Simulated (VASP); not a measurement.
Here is a VASP 6.6.1 calculation.

The input INCAR:

```
PREC = Accurate ; ENCUT = 600
EDIFF = 1E-6 ; ISMEAR = 0
SIGMA = 0.15 ; LREAL = False
LASPH = True ; NELM = 120
ALGO = Normal ; ISIF = 2
LWAVE = False ; LCHARG = False
GGA = PE ; NBANDS = 34
GGA_COMPAT = False
```

Contents of KPOINTS:

```
regular mesh
0
Gamma
  2 2 2
```

POSCAR

```
Cs3TlN2
1.0
    3.7070194055     -6.6535768359      0.0000000000
    3.7070194055      6.6535768359      0.0000000000
    0.0000000000      0.0000000000      4.0987784991
Cs Tl N
3 1 2
Direct
    0.2418212465      0.7581787535      0.0000000000
    0.7581787535      0.2418212465      0.0000000000
    0.0000000000      0.0000000000      0.5000000000
    0.5000000000      0.5000000000      0.0000000000
    0.0000000000      0.5000000000      0.5000000000
    0.5000000000      0.0000000000      0.5000000000
```

Potentials or basis: VASP PAW PBE potentials, release 64 (Cs_sv, Tl_d, N).

Command:

```sh
$ cat potpaw_PBE.64/Cs_sv/POTCAR potpaw_PBE.64/Tl_d/POTCAR potpaw_PBE.64/N/POTCAR > POTCAR
$ mpirun -np 1 vasp_std > vasp.out
```

Estimate the band gap on the k mesh.

zero (bands 25 and 26 overlap by 0.87 eV).

Estimate the pressure.

0.4 GPa.

Predict the largest force.

0.019 eV/Å.

Stress tensor (GPa, compression positive):
```
0.37 0.00 0.00
0.00 0.61 0.00
0.00 0.00 0.22
```

Caveat: the k points lie up to 0.77 Å⁻¹ apart, too coarse for converged energies and pressures of a metal; spin-orbit coupling is left out, which moves the levels of the heavy elements.

Time and hardware: the PBE single point behind this (6 atoms in its input) needed 3 min of wall time on one MPI rank of Intel Xeon 8481C. The host was shared with other jobs.
